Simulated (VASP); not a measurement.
# Al2O3 (R-3c) in VASP: a series of runs

The runs below take Al2O3 through single point, with PBE.

Everything below comes from runs of VASP 6.6.1. Logs are shortened: lines on timing, memory, paths and dates and some standing lists are left out, and cuts for length are marked.

**What was measured.**

“Multi-petahertz electron interference in Cr:Al2O3 solid-state material”, 2018, pmc:5906618 quotes, for a bulk crystal of Al2O3: band gap 8.7 eV (optical).

How close the calculation comes is told below.

### Step 1. The cell of the first run

It takes space group R-3c (No. 167, trigonal). Conventional cell: a = 4.809 Å, b = 4.809 Å, c = 13.123 Å, α = 90.00°, β = 90.00°, γ = 120.00°. Al (site symmetry 3) has 6 O at 1.87 to 1.99 Å within 2.5 Å. O (site symmetry 2) has 4 Al at 1.87 to 1.99 Å and 12 O at 2.55 to 2.90 Å within 2.9 Å.

### Step 2. Single point, PBE

Input file INCAR:

```
SYSTEM = Al2O3
PREC = Accurate
ENCUT = 520
EDIFF = 1E-6
ISMEAR = 0
SIGMA = 0.02
LREAL = .False.
LASPH = .True.
NELM = 80
ALGO = Normal
ISIF = 2
LWAVE = .False.
LCHARG = .False.
GGA = PE
NBANDS = 35
```

Input file KPOINTS:

```
regular mesh
0
Gamma
  6 6 6
  0 0 0
```

Input file POSCAR:

```
Al2O3
1.0
    2.4043547030      1.3881548350      4.3744984162
   -2.4043547030      1.3881548350      4.3744984162
    0.0000000000     -2.7763096700      4.3744984161
Al O
4 6
Direct
    0.3521453522      0.3521453522      0.3521453522
    0.1478546478      0.1478546478      0.1478546478
    0.6478546478      0.6478546478      0.6478546478
    0.8521453522      0.8521453522      0.8521453522
    0.5561715154      0.9438284846      0.2500000000
    0.2500000000      0.5561715154      0.9438284846
    0.9438284846      0.2500000000      0.5561715154
    0.4438284846      0.0561715154      0.7500000000
    0.7500000000      0.4438284846      0.0561715154
    0.0561715154      0.7500000000      0.4438284846
```

Potentials or basis: VASP PAW PBE potentials, release 64 (Al, O).

The run is started by

```
$ cat potpaw_PBE.64/Al/POTCAR potpaw_PBE.64/O/POTCAR > POTCAR
$ mpirun -np 1 vasp_std > vasp.out
```

OUTCAR:

```text
SYSTEM = Al2O3
   PREC = Accurate
   ENCUT = 520
   EDIFF = 1E-6
   ISMEAR = 0
   LREAL = .False.
   LASPH = .True.
   NELM = 80
   ISIF = 2
   GGA = PE

 ion  position               nearest neighbor table
   1  0.352  0.352  0.352-   8 1.87  10 1.87   9 1.87   6 1.99   5 1.99   7 1.99   2 2.68   3 2.82
                             3 2.82   3 2.82   2 3.25   2 3.25   2 3.25
   2  0.148  0.148  0.148-   8 1.87   9 1.87  10 1.87   7 1.99   5 1.99   6 1.99   1 2.68   4 2.82
                             4 2.82   4 2.82   1 3.25   1 3.25   1 3.25
   3  0.648  0.648  0.648-   5 1.87   7 1.87   6 1.87   9 1.99   8 1.99  10 1.99   4 2.68   1 2.82
                             1 2.82   1 2.82   4 3.25   4 3.25   4 3.25
   4  0.852  0.852  0.852-   5 1.87   6 1.87   7 1.87  10 1.99   8 1.99   9 1.99   3 2.68   2 2.82
                             2 2.82   2 2.82   3 3.25   3 3.25   3 3.25
   5  0.556  0.944  0.250-   3 1.87   4 1.87   1 1.99   2 1.99
   6  0.250  0.556  0.944-   4 1.87   3 1.87   1 1.99   2 1.99
   7  0.944  0.250  0.556-   3 1.87   4 1.87   2 1.99   1 1.99
   8  0.444  0.056  0.750-   1 1.87   2 1.87   3 1.99   4 1.99
   9  0.750  0.444  0.056-   2 1.87   1 1.87   3 1.99   4 1.99
  10  0.056  0.750  0.444-   1 1.87   2 1.87   4 1.99   3 1.99

  LATTYP: Found a trigonal (rhomboedric) cell.
 ALAT       =     5.1811322872
 COS(alpha) =     0.5692971867

  Lattice vectors:

 A1 = (   2.4043547030,   1.3881548350,   4.3744984162)
 A2 = (  -2.4043547030,   1.3881548350,   4.3744984162)
 A3 = (   0.0000000000,  -2.7763096700,   4.3744984161)

Analysis of symmetry for initial positions (statically):
=====================================================================
 Subroutine PRICEL returns:
 Original cell was already a primitive cell.

 Routine SETGRP: Setting up the symmetry group for a
 trigonal (rhombohedral) supercell.

 Subroutine GETGRP returns: Found 12 space group operations
 (whereof  6 operations were pure point group operations)
 out of a pool of 12 trial point group operations.

The static configuration has the point symmetry S_6 .
 The point group associated with its full space group is D_3d.

Analysis of symmetry for dynamics (positions and initial velocities):
=====================================================================
 Subroutine PRICEL returns:
 Original cell was already a primitive cell.

 Routine SETGRP: Setting up the symmetry group for a
 trigonal (rhombohedral) supercell.

 Subroutine GETGRP returns: Found 12 space group operations
 (whereof  6 operations were pure point group operations)
 out of a pool of 12 trial point group operations.

The dynamic configuration has the point symmetry S_6 .
 The point group associated with its full space group is D_3d.

 Subroutine INISYM returns: Found 12 space group operations
 (whereof  6 operations are pure point group operations),
 and found     1 'primitive' translations

----------------------------------------------------------------------------------------

                                     Primitive cell

  volume of cell :      87.6024

  direct lattice vectors                    reciprocal lattice vectors
     2.404354703  1.388154835  4.374498416     0.207956006  0.120063456  0.076199212
    -2.404354703  1.388154835  4.374498416    -0.207956006  0.120063456  0.076199212
     0.000000000 -2.776309670  4.374498416     0.000000000 -0.240126912  0.076199212

  length of vectors
     5.181132287  5.181132287  5.181132287     0.251927080  0.251927080  0.251927080

  position of ions in fractional coordinates (direct lattice)
     0.352145352  0.352145352  0.352145352
     0.147854648  0.147854648  0.147854648
     0.647854648  0.647854648  0.647854648
     0.852145352  0.852145352  0.852145352
     0.556171515  0.943828485  0.250000000
     0.250000000  0.556171515  0.943828485
     0.943828485  0.250000000  0.556171515
     0.443828485  0.056171515  0.750000000
     0.750000000  0.443828485  0.056171515
     0.056171515  0.750000000  0.443828485

  ion indices of the primitive-cell ions
   primitive index   ion index
                 1           1
                 2           2
                 3           3
                 4           4
                 5           5
                 6           6
                 7           7
                 8           8
                 9           9
                10          10

----------------------------------------------------------------------------------------

 KPOINTS: regular mesh

Automatic generation of k-mesh.
 Grid dimensions read from file:
 generate k-points for:    6    6    6

 Generating k-lattice:

  Cartesian coordinates                     Fractional coordinates (reciprocal lattice)
     0.034659334  0.020010576  0.012699869     0.166666667  0.000000000 -0.000000000
    -0.034659334  0.020010576  0.012699869     0.000000000  0.166666667 -0.000000000
     0.000000000 -0.040021152  0.012699869    -0.000000000 -0.000000000  0.166666667

  Length of vectors
     0.041987847  0.041987847  0.041987847

  Shift w.r.t. Gamma in fractional coordinates (k-lattice)
     0.000000000  0.000000000  0.000000000

 Subroutine IBZKPT returns following result:
 ===========================================

 Found     32 irreducible k-points:

 Following reciprocal coordinates:
            Coordinates               Weight
  0.000000  0.000000  0.000000      1.000000
  0.166667  0.000000  0.000000      6.000000
  0.333333  0.000000  0.000000      6.000000
  0.500000  0.000000  0.000000      3.000000
  0.166667  0.166667  0.000000      6.000000
  0.333333  0.166667  0.000000     12.000000
[... 16 lines left out ...]
  0.500000  0.500000  0.166667      6.000000
 -0.333333  0.500000  0.166667     12.000000
 [... further k-points ...]
   k-points           NKPTS =     32   k-points in BZ     NKDIM =     32   number of bands    NBANDS=     35
   number of dos      NEDOS =    301   number of ions     NIONS =     10
   total plane-waves  NPLWV =  64000
   dimension x,y,z NGX =    40 NGY =   40 NGZ =   40
   dimension x,y,z NGXF=    80 NGYF=   80 NGZF=   80
   ions per type =               4   6
   NGX,Y,Z   is equivalent  to a cutoff of  12.83, 12.83, 12.83 a.u.
   NGXF,Y,Z  is equivalent  to a cutoff of  25.67, 25.67, 25.67 a.u.
 SYSTEM =  Al2O3
   PREC   = accura    normal or accurate (medium, high low for compatibility)
   ISTART =      0    job   : 0-new  1-cont  2-samecut
   ICHARG =      2    charge: 1-file 2-atom 10-const
   ISPIN  =      1    spin polarized calculation?
   LNONCOLLINEAR =      F non collinear calculations
   LSORBIT =      F    spin-orbit coupling
   LASPH  =      T    aspherical Exc in radial PAW
   ENCUT  =  520.0 eV  38.22 Ry    6.18 a.u.   9.63  9.63  9.63*2*pi/ulx,y,z
   NELM   =     80;   NELMIN=  2; NELMDL= -5     # of ELM steps
   EDIFF  = 0.1E-05   stopping-criterion for ELM
   LREAL  =      F    real-space projection
   EDIFFG = 0.1E-04   stopping-criterion for IOM
   NSW    =      0    number of steps for IOM
   IBRION =     -1    ionic relax: 0-MD 1-quasi-New 2-CG
   NFREE  =      0    steps in history (QN), initial steepest desc. (CG)
   ISIF   =      2    stress and relaxation
   ISYM   =      2    0-nonsym 1-usesym 2-fastsym
   POTIM  = 0.5000    time-step for ionic-motion
   TEBEG  =    0.0;   TEEND  =   0.0 temperature during run
   PSTRESS=    0.0 pullay stress
   NELECT =      48.0000    total number of electrons
   NUPDOWN=      -1.0000    fix difference up-down
   EMIN   =  10.00;   EMAX   =-10.00  energy-range for DOS
   EFERMI =   0.00;   METHOD = LEGACY
   ISMEAR =     0;   SIGMA  =   0.02  broadening in eV -4-tet -1-fermi 0-gaus
   EFERMI_NEDOS =   21; number of points for ismear=-14 and -15
   IALGO  =     38    algorithm
   IMIX   =      4    mixing-type and parameters
     AMIX     =   0.40;   BMIX     =  1.00
     AMIX_MAG =   1.60;   BMIX_MAG =  1.00
  volume/ion in A,a.u.               =       8.76        59.12
  Fermi-wavevector in a.u.,A,eV,Ry     =   1.339625  2.531524 24.416951  1.794595
  Thomas-Fermi vector in A             =   2.468002
   LORBIT       =      0    0 simple, 1 ext, 2 COOP (PROOUT), +10 PAW based schemes
   GGA     = PE    functional components
   LHFCALC =     F    Hartree Fock is set to
   AEXX    =    0.0000 exact exchange contribution
   IVDW    =     0    specifies the selected vdW correction
   LEPSILON=     F    determine dielectric tensor
   LRPA    =     F    only Hartree local field effects (RPA)
 non-spin polarized calculation
 Gauss-broadening in eV      SIGMA  =   0.02
  energy-cutoff  :      520.00
  volume of cell :       87.60
 maximum number of plane-waves:      2371
 NGX is ok and might be reduce to    40
   NGX = 19   NGY = 19   NGZ = 19

 number of electron      48.0000008 magnetization

 Free energy of the ion-electron system (eV)
  ---------------------------------------------------
  ext. energy  EPLUGINS =         0.00000000
  ---------------------------------------------------
  free energy    TOTEN  =       -74.81221780 eV

  energy without entropy =      -74.81221780  energy(sigma->0) =      -74.81221780

 E-fermi :   5.9403     XC(G=0): -11.5381

 val. band max:        5.7998915097   @ k =   0.0000   0.0000   0.0000
 cond. band min:      11.6469803748   @ k =   0.0000   0.0000   0.0000
 fundamental gap:      5.8470888651
 Fermi energy:         5.9403154155

 k-point     1 :       0.0000    0.0000    0.0000
  band No.  band energies     occupation
      1     -13.2135      2.00000
      2     -10.9929      2.00000
      3     -10.7300      2.00000
      4     -10.7300      2.00000
      5     -10.4234      2.00000
      6     -10.4234      2.00000
[... 27 lines left out ...]
     34      18.9418      0.00000
     35      20.1410      0.00000

 k-point     2 :       0.1667    0.0000    0.0000
  band No.  band energies     occupation
      1     -13.0759      2.00000
      2     -11.0627      2.00000
      3     -10.8054      2.00000
      4     -10.7556      2.00000
      5     -10.4887      2.00000
      6     -10.4337      2.00000
[... 27 lines left out ...]
     34      18.5139      0.00000
     35      19.9646      0.00000

 k-point     3 :       0.3333    0.0000    0.0000
  band No.  band energies     occupation
      1     -12.6853      2.00000
      2     -11.4973      2.00000
      3     -10.7807      2.00000
      4     -10.7530      2.00000
      5     -10.6260      2.00000
      6     -10.4955      2.00000
[... 27 lines left out ...]
     34      19.0671      0.00000
     35      19.2270      0.00000

 k-point     4 :       0.5000    0.0000    0.0000
  band No.  band energies     occupation
      1     -12.1136      2.00000
      2     -12.1136      2.00000
      3     -10.7405      2.00000
      4     -10.7405      2.00000
      5     -10.6182      2.00000
      6     -10.6182      2.00000
[... 27 lines left out ...]
     34      18.4307      0.00000
     35      18.8195      0.00000

 k-point     5 :       0.1667    0.1667    0.0000
  band No.  band energies     occupation
      1     -13.0384      2.00000
      2     -11.0700      2.00000
      3     -10.8383      2.00000
      4     -10.7524      2.00000
      5     -10.5497      2.00000
      6     -10.4097      2.00000
[... 638 lines left out ...]
 k-point    22 :      -0.1667    0.3333    0.1667
  band No.  band energies     occupation
      1     -12.3754      2.00000
      2     -11.4826      2.00000
      3     -11.0907      2.00000
      4     -10.9490      2.00000
      5     -10.6301      2.00000
      6     -10.4744      2.00000
[... 27 lines left out ...]
     34      18.9697      0.00000
     35      19.0233      0.00000

 k-point    23 :       0.5000    0.5000    0.1667
  band No.  band energies     occupation
      1     -12.2325      2.00000
      2     -11.5642      2.00000
      3     -11.2260      2.00000
      4     -11.0068      2.00000
      5     -10.6500      2.00000
      6     -10.3810      2.00000
[... 27 lines left out ...]
     34      18.9966      0.00000
     35      19.2486      0.00000

 k-point    24 :      -0.3333    0.5000    0.1667
  band No.  band energies     occupation
      1     -11.9657      2.00000
      2     -11.6093      2.00000
      3     -11.3683      2.00000
      4     -11.1598      2.00000
      5     -10.6027      2.00000
      6     -10.4053      2.00000
[... 27 lines left out ...]
     34      19.0022      0.00000
     35      19.1075      0.00000

 [... further k-points ...]

------------------------ aborting loop because EDIFF is reached ----------------------------------------

  FORCE on cell =-STRESS in cart. coord.  units (eV):
  Direction    XX          YY          ZZ          XY          YZ          ZX
  --------------------------------------------------------------------------------------
  -------------------------------------------------------------------------------------
  Total       -0.0701478     -0.0701478     -0.0877680     -0.0000000     -0.0000000      0.0000000
  in kB       -1.2829462     -1.2829462     -1.6052058     -0.0000000     -0.0000000      0.0000000
  external PRESSURE =      -1.3903661 kB  Pullay stress =       0.0000000 kB

 VOLUME and BASIS-vectors are now :
 -----------------------------------------------------------------------------
  energy-cutoff  :      520.00
  volume of cell :       87.60
      direct lattice vectors                 reciprocal lattice vectors
     2.404354703  1.388154835  4.374498416     0.207956006  0.120063456  0.076199212
    -2.404354703  1.388154835  4.374498416    -0.207956006  0.120063456  0.076199212
     0.000000000 -2.776309670  4.374498416     0.000000000 -0.240126912  0.076199212

 POSITION                                       TOTAL-FORCE (eV/Angst)
 -----------------------------------------------------------------------------------
      0.00000      0.00000      4.62138        -0.000000      0.000000      0.004284
      0.00000      0.00000      1.94037        -0.000000     -0.000000     -0.004284
      0.00000      0.00000      8.50212        -0.000000      0.000000     -0.004284
      0.00000      0.00000     11.18313        -0.000000      0.000000      0.004284
     -0.93206      1.38815      7.65537        -0.000098     -0.000000     -0.000000
     -0.73614     -1.50127      7.65537         0.000049     -0.000085     -0.000000
      1.66821      0.11311      7.65537         0.000049      0.000085      0.000000
      0.93206     -1.38815      5.46812         0.000098     -0.000000     -0.000000
      0.73614      1.50127      5.46812        -0.000049      0.000085      0.000000
     -1.66821     -0.11311      5.46812        -0.000049     -0.000085     -0.000000
 -----------------------------------------------------------------------------------
    total drift:                                0.000000     -0.000000      0.000000

  FREE ENERGIE OF THE ION-ELECTRON SYSTEM (eV)
  ---------------------------------------------------
  free  energy   TOTEN  =       -74.8122178034 eV

  energy  without entropy=      -74.8122178034  energy(sigma->0) =      -74.81221780
```

It took 2.9 min on 1 thread of Intel Xeon 8259CL, shared host; peak memory 0.26 GiB.

What came out:

| Property | Result |
| --- | --- |
| Free energy | -74.8122 eV |
| Pressure | -0.1 GPa |
| Largest force | 0.004 eV/Å |
| Band gap on the k mesh | 5.85 eV |

Forces on the atoms (eV/Å):
```
Al   0.000  0.000  0.004
Al   0.000  0.000 -0.004
Al   0.000  0.000 -0.004
Al   0.000  0.000  0.004
O    0.000  0.000  0.000
O    0.000  0.000  0.000
O    0.000  0.000  0.000
O    0.000  0.000  0.000
O    0.000  0.000  0.000
O    0.000  0.000  0.000
```

Levels at points of the mesh, in eV from the valence-band top:
```csv
k point,band 20,band 21,band 22,band 23,band 24,band 25,band 26,band 27,band 28,band 29
"(0.00, 0.00, 0.00)",-0.46,-0.46,-0.03,-0.03,0.00,5.85,8.90,10.36,11.27,11.27
"(0.50, 0.00, 0.00)",-1.28,-0.86,-0.86,-0.25,-0.25,9.13,9.13,9.35,9.35,11.60
"(0.50, 0.50, 0.00)",-1.25,-0.97,-0.87,-0.70,-0.23,9.35,9.49,9.61,10.14,10.90
"(0.50, 0.50, 0.50)",-1.92,-0.35,-0.35,-0.35,-0.35,8.35,8.35,10.84,10.84,12.08
```

[end of part 1 of 2]
